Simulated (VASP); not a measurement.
**KBr: single point with r2SCAN**

The system is KBr.

```
K Br
1.0
     0.00000    3.68830    3.68830
     3.68830    0.00000    3.68830
     3.68830    3.68830    0.00000
K Br
1 1
Direct
  0.00000 0.00000 0.00000
  0.25000 0.25000 0.25000
```

- Program: VASP 6.6.1
- Task: single point
- Functional: r2SCAN
- Potentials or basis: VASP PAW PBE potentials, release 64 (K_sv, Br)
- Cutoff: 520 eV
- k mesh: 6 × 6 × 6
- Occupations: fermi-dirac, width 0.02 eV
- Spin: no spin polarisation

```json
{"Pressure": "0.0 GPa", "Band gap on the k mesh": "4.84 eV (least direct gap 4.86 eV)"}
```

Levels at points of the mesh, in eV from the valence-band top:
```csv
k point,band 5,band 6,band 7,band 8,band 9,band 10,band 11,band 12
"(0.00, 0.00, 0.00)",-11.64,-0.01,-0.01,-0.01,4.84,9.36,9.36,10.34
"(0.50, 0.00, 0.00)",-11.42,-0.38,0.00,0.00,7.18,7.49,8.89,8.89
"(0.50, 0.50, 0.00)",-11.36,-0.42,-0.02,-0.02,6.53,7.77,9.88,10.25
```

It took 2.2 min on 1 thread of Intel(R) Xeon(R) 6975P-C (Granite Rapids), with other jobs on the host, peak memory 0.25 GiB.

Caveat: the structure was generated, so it needn't be the stable form of KBr; the PAW data sets were made with another functional, which shifts forces and pressure a little. A k mesh can miss the band edges.
